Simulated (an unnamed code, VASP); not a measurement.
**TlBr: VASP beside the unnamed code**

INCAR

```
SYSTEM = TlBr
PREC = Accurate
ENCUT = 500
EDIFF = 1E-6
ISMEAR = -1
SIGMA = 0.05
LREAL = .FALSE.
LASPH = .TRUE.
NELM = 120
ALGO = Normal
ISIF = 2
LWAVE = .FALSE.
LCHARG = .TRUE.
LELF = .TRUE.
LVHAR = .TRUE.
NBANDS = 17
GGA_COMPAT = .FALSE.
```

KPOINTS

```
regular mesh
0
G
  7 7 7
  0 0 0
```

The input POSCAR:

```
TlBr
1.0
    3.9262096223      0.0000000000      0.0000000000
    0.0000000000      3.9262096223      0.0000000000
    0.0000000000      0.0000000000      3.9262096223
Tl Br
1 1
Direct
    0.0000000000      0.0000000000      0.0000000000
    0.5000000000      0.5000000000      0.5000000000
```

input.yaml

```yaml
crystal:
  lattice:
    - [3.9262096223, 0.0, 0.0]
    - [0.0, 3.9262096223, 0.0]
    - [0.0, 0.0, 3.9262096223]
  atoms:
    - { symbol: Tl, position: [0.0, 0.0, 0.0] }
    - { symbol: Br, position: [0.5, 0.5, 0.5] }
hamiltonian:
  xc: lda
  pseudopotentials: { kind: paw }
kpoints:
  mp_grid: { grid: [7, 7, 7] }
scf:
  occupations: { method: fermi_dirac, width: 0.05 }
output:
  forces: true
  stress: true
  eigenvalues: true
  write_density: true
  write_potential: true
  elf: true
  volumetric_format: npy
```

Alike in both runs: task single point; functional LDA; k mesh 7 × 7 × 7; occupations fermi-dirac, width 0.05 eV; no spin polarisation.

|  | VASP | unnamed code |
| --- | --- | --- |
| version | VASP 6.6.1 | unnamed code |
| potentials or method | VASP PAW LDA potentials, release 64 (Tl_d, Br) | unnamed-code PAW |
| plane-wave cutoff (eV) | 500 | 420 |
| valence electrons in the cell | 20 | 20 |

|  | VASP | unnamed code | unnamed code less VASP |
| --- | --- | --- | --- |
| gap on the k mesh at the Fermi level (eV) | 2.07 | 2.08 | +0.014 |
| least direct gap on the mesh (eV) | 2.07 | 2.08 | +0.014 |
| pressure (GPa) | -1.9 | -1.9 | -0.03 |

LDA's correlation is that of Perdew and Zunger in VASP and of Perdew and Wang (1992) in the unnamed code.

Spin-orbit coupling is off throughout. Noted on the unnamed code's run: odd divisions of the mesh miss points on the zone boundary, where band edges often lie, so the gap on the mesh can be too wide.

Time and hardware:

- unnamed code: 1.1 s of wall time on 1 thread of an Intel Xeon at 2.3 GHz, started by `dft run input.yaml --threads 1 --pin off --max-ram 3584MiB --backend cpu --events-out ev --progress --plain --runs-dir out`.

Each run was timed once on a shared host, so it is rough. A time includes anything else that the run computed. The unnamed code was a development build. These times show the scale of the cost.
